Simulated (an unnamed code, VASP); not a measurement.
## Mo in VASP and in the unnamed code

```
Mo
1.0
    -1.57100    1.64169    1.57100
     1.57100   -1.64169    1.57100
     1.57100    1.64169   -1.57100
Mo
1
Direct
  0.00000 0.00000 0.00000
```

Change from the starting cell: strain +0.0450 x Voigt [0, 1, 0, 0, 0, 0], atoms carried along.

Alike in both runs: task single point; functional PBEsol; k mesh 22 × 22 × 22; occupations gaussian, width 0.15 eV; no spin polarisation.

|  | VASP | unnamed code |
| --- | --- | --- |
| version | VASP 6.6.1 | unnamed code |
| potentials or method | VASP PAW PBE potentials, release 64 (Mo_sv) | scalar-relativistic, plane waves, PAW |
| plane-wave cutoff (eV) | 520 | 420 |
| valence electrons in the cell | 14 | 14 |

|  | VASP | unnamed code | unnamed code less VASP |
| --- | --- | --- | --- |
| gap on the k mesh at the Fermi level (eV) | none | none | - |
| pressure (GPa) | -13.2 | -13.6 | -0.47 |
| traceless stress, the component that is largest in VASP (GPa) | -7.88 | -7.89 | -0.004 |

VASP's potentials were made for PBE, not for PBEsol. A gap of «none» marks a metal or a gap that the smearing closes. The functional is the same, so the differences come from potentials, cutoffs and numerics.

How long it took:

|  | VASP | unnamed code |
| --- | --- | --- |
| wall time | not given | 8.1 s |
| run on | 1 core | 1 thread |
| processor | Intel Xeon 6975P-C (Granite Rapids) | Arm Neoverse V2 |
| launch command | `mpirun -np 1 vasp_std > vasp.out` | `dft run input.yaml --threads 1 --pin off --max-ram 2560MiB --backend cpu --events-out ev --progress --plain --runs-dir out` |

Each run was timed once on a shared host, so it is rough. A run may also have computed things that aren't shown. The unnamed code was a development build. These times show the scale of the cost.
